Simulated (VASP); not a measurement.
Write the native input for VASP 6.6.1 that does the following.

* Task: single point
* Functional: LDA
* Potentials or basis: VASP PAW LDA potentials, release 64 (C_h, O_h, H_h)
* Cutoff: 1000 eV
* k mesh: 2 × 2 × 1
* Occupations: gaussian, width 0.05 eV
* Spin: no spin polarisation
* Dipole correction: no
* Further INCAR settings: LREAL = Auto; ALGO = Normal; EDIFF = 1e-06; NBANDS = 56; NELMDL = -8

The structure of H2C18O lies in POSCAR:

```
H2C18O
1.0
    7.3980000000      0.0000000000      0.0000000000
   -3.6990000000      6.4068560000      0.0000000000
    0.0000000000      0.0000000000     13.0000000000
C O H
18 1 2
Direct
   -0.0030468089      0.0057533680      0.0539104615
    0.2219213530      0.1182041550      0.0540340769
   -0.0016156333      0.3414721667      0.0540813077
    0.2202816778      0.4524052047      0.0540880000
   -0.0006604754      0.6731994601      0.0538086923
    0.2193499305      0.7832692041      0.0539779231
    0.3317681652      0.0080248409      0.0540396923
    0.5536071040      0.1190449731      0.0540666154
    0.3327336637      0.3400891170      0.0540736154
    0.5527162871      0.4500054317      0.0539726154
    0.3302995261      0.6724035939      0.0540707692
    0.5549899311      0.7847003273      0.0539271538
    0.6658757704      0.0066144767      0.0540060769
    0.8858733221      0.1167758414      0.0540371538
    0.6635788383      0.3390581902      0.0540193846
    0.8882709719      0.4513756826      0.0539834615
    0.6648903391      0.6746057661      0.0537480000
    0.8867623007      0.7853853747      0.0535165385
    0.8528536381      0.8510200635      0.2867840000
    0.9167265639      0.9158954095      0.2213022308
    0.9204858031      0.9612457343      0.3374760000
```

The input as run:

INCAR

```
  PREC = Accurate
  ENCUT = 1000
  EDIFF = 1E-6
  ISMEAR = 0
  SIGMA = 0.05
  LREAL = Auto
  LASPH = True
  NELM = 120
  ALGO = Normal
  ISIF = 2
  LWAVE = False
  LCHARG = False
  NBANDS = 56
  GGA_COMPAT = False
  NELMDL = -8
```

KPOINTS

```
Automatic mesh
0
Gamma
  2 2 1
```

Potentials or basis: VASP PAW LDA potentials, release 64 (C_h, O_h, H_h).

Run with:

```sh
$ cat potpaw_LDA.64/C_h/POTCAR potpaw_LDA.64/O_h/POTCAR potpaw_LDA.64/H_h/POTCAR > POTCAR
$ mpirun -np 1 vasp_std > vasp.out
```

Results of the run:

| Item | Value |
| --- | --- |
| Largest force | 0.078 eV/Å |
| Band gap on the k mesh | 0.20 eV |

Caveat: the k points lie up to 0.49 Å⁻¹ apart; there is no dipole correction, which matters where the two faces differ.

It took 30 min on 1 thread of AMD EPYC 7R13 Processor (Zen 3), on a shared host, peak memory 1.1 GiB.
